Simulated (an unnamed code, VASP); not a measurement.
# MgO2: VASP beside the unnamed code

Contents of POSCAR:

```
MgO2
1.0
    1.7251180922      0.9959973949      3.4939788749
   -1.7251180922      0.9959973949      3.4939788749
    0.0000000000     -1.9919947899      3.4939788749
Mg O
1 2
Direct
    0.0000000000      0.0000000000      0.0000000000
    0.4287860000      0.4287860000      0.4287860000
    0.5712140000      0.5712140000      0.5712140000
```

File INCAR.step1:

```
SYSTEM = MgO2
  PREC = Accurate
  ENCUT = 920
  ISMEAR = 0
  SIGMA = 0.05
  LREAL = .FALSE.
  LASPH = .TRUE.
  NELM = 120
  NBANDS = 18
  GGA = PE
  ALGO = Normal
  EDIFF = 1E-5
  LWAVE = .TRUE.
  LCHARG = .FALSE.
  GGA_COMPAT = .FALSE.
```

Contents of INCAR.step2:

```
SYSTEM = MgO2
  PREC = Accurate
  ENCUT = 920
  EDIFF = 1E-6
  ISMEAR = 0
  SIGMA = 0.05
  LREAL = .FALSE.
  LASPH = .TRUE.
  NELM = 120
  ALGO = Normal
  ISIF = 2
  LWAVE = .FALSE.
  LCHARG = .FALSE.
  METAGGA = R2SCAN
  LMIXTAU = .TRUE.
  NBANDS = 18
  ISTART = 1
  GGA_COMPAT = .FALSE.
```

KPOINTS

```
Automatic mesh
0
G
  12 12 12
  0 0 0
```

Input for the unnamed code:

```yaml
crystal:
  lattice:
    - [1.7251180922, 0.9959973949, 3.4939788749]
    - [-1.7251180922, 0.9959973949, 3.4939788749]
    - [0.0, -1.9919947899, 3.4939788749]
  atoms:
    - { symbol: Mg, position: [0.0, 0.0, 0.0] }
    - { symbol: O, position: [0.428786, 0.428786, 0.428786] }
    - { symbol: O, position: [0.571214, 0.571214, 0.571214] }
basis:
  ecutwfc: 500
kpoints:
  mp_grid: { grid: [12, 12, 12] }
hamiltonian:
  xc: r2scan
scf:
  occupations: { method: gaussian, width: 0.05 }
output:
  forces: true
  stress: true
  eigenvalues: true
```

Change from the starting cell: strain +0.0750 x Voigt [1, 1, 0, 0, 0, 0], atoms carried along.

Alike in both runs: task single point; functional r2SCAN; k mesh 12 × 12 × 12; occupations gaussian, width 0.05 eV; no spin polarisation.

```csv
,VASP,unnamed code
version,VASP 6.6.1,unnamed code
potentials or method,"VASP PAW PBE potentials, release 64 (Mg_sv, O)","scalar-relativistic, plane waves, PAW"
plane-wave cutoff (eV),920,500
valence electrons in the cell,22,22
```

The unnamed code gave:

```
gap on the k mesh at the Fermi level (eV)                     : 3.03
least direct gap on the mesh (eV)                             : 3.04
pressure (GPa)                                                : -15.3
traceless stress, the component that is largest in VASP (GPa) : 8.28
rms of the force components (eV/Å)                            : 0.226
```

Problem. Estimate VASP's values.

Solution. gap on the k mesh at the Fermi level (eV): 3.02; least direct gap on the mesh (eV): 3.03; pressure (GPa): -14.7; traceless stress, the component that is largest in VASP (GPa): 9.26; rms of the force components (eV/Å): 0.320.

VASP's potentials were made for PBE, not for r2SCAN. Atom by atom the forces differ by 0.095 eV/Å (rms over components).

Time and hardware:

|  | VASP | unnamed code |
| --- | --- | --- |
| wall time | not given | 14 s |
| run on | 1 core | 1 thread |
| processor | Intel Xeon Platinum 8488C (Sapphire Rapids) | AMD EPYC (Zen 3) |
| launch command | `mpirun -np 1 vasp_std > vasp.out` | `dft run input.yaml --threads 1 --pin off --max-ram 2560MiB --backend cpu --events-out ev --progress --plain --runs-dir out` |

Each run was timed once on a shared host, so it is rough. A run may also have computed things that aren't shown. The unnamed code was a development build.
